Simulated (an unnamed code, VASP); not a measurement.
# VO2 in VASP and in the unnamed code

The input INCAR:

```
PREC     = Accurate       # precision mode
ENCUT    = 600            # plane-wave cutoff, eV
EDIFF    = 1E-6           # SCF threshold, eV
ISMEAR   = -1             # smearing method
SIGMA    = 0.05           # smearing width, eV
LREAL    = False          # projectors in reciprocal space
LASPH    = True           # aspherical terms in the spheres
NELM     = 200            # most SCF steps
ALGO     = Normal         # electronic algorithm
ISIF     = 2              # what is computed and relaxed
LWAVE    = False          # write WAVECAR
LCHARG   = True           # write CHGCAR
ISPIN    = 2              # spin polarisation
MAGMOM   = 2 2 0 0 0 0    # initial moments
LORBIT   = 11             # projections on sites
LMAXMIX  = 4              # l up to which the mixer works
GGA      = B5             # functional
ALDAX    = 1.0          
AGGAX    = 1.0          
AGGAC    = 1.0          
ALDAC    = 0.0          
IVDW     = 12             # dispersion correction
VDW_S6   = 1.0          
VDW_S8   = 2.6996       
VDW_A1   = 0.4298       
VDW_A2   = 4.2359       
LELF     = True           # ELF
LVHAR    = True         
NBANDS   = 38             # bands
GGA_COMPAT= False
```

Contents of KPOINTS:

```
Automatic mesh
0
Gamma
  6 6 9
```

POSCAR

```
VO2
1.0
    4.5665141372      0.0000000000      0.0000000000
    0.0000000000      4.5665141372      0.0000000000
    0.0000000000      0.0000000000      3.0845131470
V O
2 4
Direct
    0.5000000000      0.5000000000      0.5000000000
    0.0000000000      0.0000000000      0.0000000000
    0.2003580000      0.7996420000      0.5000000000
    0.7996420000      0.2003580000      0.5000000000
    0.7003580000      0.7003580000      0.0000000000
    0.2996420000      0.2996420000      0.0000000000
```

The input input.yaml:

```yaml
crystal:
  lattice:
    - [4.5665141372, 0.0, 0.0]
    - [0.0, 4.5665141372, 0.0]
    - [0.0, 0.0, 3.084513147]
  atoms:
    - { symbol: V, position: [0.5, 0.5, 0.5], spin: 2.0 }
    - { symbol: V, position: [0.0, 0.0, 0.0], spin: 2.0 }
    - { symbol: O, position: [0.200358, 0.799642, 0.5] }
    - { symbol: O, position: [0.799642, 0.200358, 0.5] }
    - { symbol: O, position: [0.700358, 0.700358, 0.0] }
    - { symbol: O, position: [0.299642, 0.299642, 0.0] }
hamiltonian:
  xc: blyp
  pseudopotentials: { kind: paw }
  dispersion: d3bj
magnetization:
  spin_polarized: true
kpoints:
  mp_grid: { grid: [6, 6, 9] }
scf:
  occupations: { method: fermi_dirac, width: 0.05 }
output:
  forces: true
  stress: true
  eigenvalues: true
```

Alike in both runs: task single point; functional BLYP; dispersion D3(BJ); k mesh 6 × 6 × 9; occupations fermi-dirac, width 0.05 eV; collinear spin.

```csv
,VASP,unnamed code
version,VASP 6.6.1,unnamed code
potentials or method,"VASP PAW PBE potentials, release 64 (V_sv, O)",unnamed-code PAW
plane-wave cutoff (eV),600,420
valence electrons in the cell,50,50
```

```csv
,VASP,unnamed code,unnamed code less VASP
gap on the k mesh at the Fermi level (eV),none,none,-
pressure (GPa),-17.2,-17.7,-0.48
"traceless stress, the component that is largest in VASP (GPa)",-9.75,-9.80,-0.044
rms of the force components (eV/Å),0.098,0.091,-0.0062
net moment per atom (μB),0.33,0.33,0.000
size of the moment on the site where the two differ most (μB),1.09,0.88,-0.207
```

VASP's potentials were made for PBE, not for BLYP. Site moments also hang on the region over which each program counts them. Atom by atom the forces differ by 0.006 eV/Å (rms over components). A gap of «none» marks a metal or a gap that the smearing closes.

Run times:

|  | VASP | unnamed code |
| --- | --- | --- |
| wall time | not given | 31 s |
| run on | 1 core | 2 threads |
| processor | virtual AMD Turin | Intel Xeon at 2.5 GHz (Skylake/Cascade Lake) |
| launch command | `mpirun -np 1 vasp_std > vasp.out` | `dft run input.yaml --threads 2 --pin off --max-ram 5120MiB --backend cpu --events-out ev --progress --plain --runs-dir out` |

Each run was timed once on a host shared with other jobs, which can slow it. A run may also have computed things that aren't shown. The unnamed code was a development build.
